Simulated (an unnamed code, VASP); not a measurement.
**One calculation of MgSe, two programs**

The input INCAR:

```
SYSTEM = MgSe
ALGO = Normal ; EDIFF = 1E-6
ENCUT = 600 ; GGA = PS
GGA_COMPAT = .FALSE. ; ISIF = 2
ISMEAR = 0 ; LASPH = .TRUE.
LCHARG = .FALSE. ; LREAL = .FALSE.
LWAVE = .FALSE. ; NBANDS = 11
NELM = 120 ; PREC = Accurate
SIGMA = 0.05
```

The input KPOINTS:

```
k-points
0
G
  8 8 8
  0 0 0
```

Contents of POSCAR:

```
MgSe
1.0
    0.0000000000      2.8617750000      2.7255000000
    2.8617750000      0.0000000000      2.7255000000
    2.8617750000      2.8617750000      0.0000000000
Mg Se
1 1
Direct
    0.0000000000      0.0000000000      0.0000000000
    0.5000000000      0.5000000000      0.5000000000
```

Input for the unnamed code:

```yaml
crystal:
  lattice:
    - [0.0, 2.861775, 2.7255]
    - [2.861775, 0.0, 2.7255]
    - [2.861775, 2.861775, 0.0]
  atoms:
    - { symbol: Mg, position: [0.0, 0.0, 0.0] }
    - { symbol: Se, position: [0.5, 0.5, 0.5] }
basis:
  ecutwfc: 420
kpoints:
  mp_grid: { grid: [8, 8, 8] }
hamiltonian:
  xc: pbesol
scf:
  occupations: { method: gaussian, width: 0.05 }
output:
  forces: true
  stress: true
  eigenvalues: true
```

Change from the starting cell: strain +0.050 along x and y, +0.000 along z, atoms carried along.

Alike in both runs: task single point; functional PBEsol; k mesh 8 × 8 × 8; occupations gaussian, width 0.05 eV; no spin polarisation.

```csv
,VASP,unnamed code
version,VASP 6.6.1,unnamed code
potentials or method,"VASP PAW PBE potentials, release 64 (Mg, Se), cutoff 600 eV","scalar-relativistic, plane waves, PAW"
valence electrons in the cell,8,26
```

|  | VASP | unnamed code | unnamed code less VASP |
| --- | --- | --- | --- |
| gap on the k mesh at the Fermi level (eV) | 1.43 | 1.45 | +0.016 |
| least direct gap on the mesh (eV) | 1.82 | 1.83 | +0.003 |
| pressure (GPa) | -5.0 | -5.0 | +0.08 |
| traceless stress, the component that is largest in VASP (GPa) | 1.84 | 1.84 | +0.003 |

VASP's potentials were made for PBE, not for PBEsol. With one functional, cell and mesh, what is left measures potentials, basis and numerics. VASP's potentials hold 8 valence electrons a cell and the unnamed code's 26, so a difference there can come from the potentials and not from the codes.

Run times:

- unnamed code: 1.8 s of wall time on 1 thread (processor not recorded), started by `dft run input.yaml --threads 1 --pin off --max-ram 1228MiB --backend cpu --events-out ev --progress --plain --runs-dir out`.

Each run was timed once on a shared host, so it is rough. A time includes anything else that the run computed. The unnamed code was a development build.
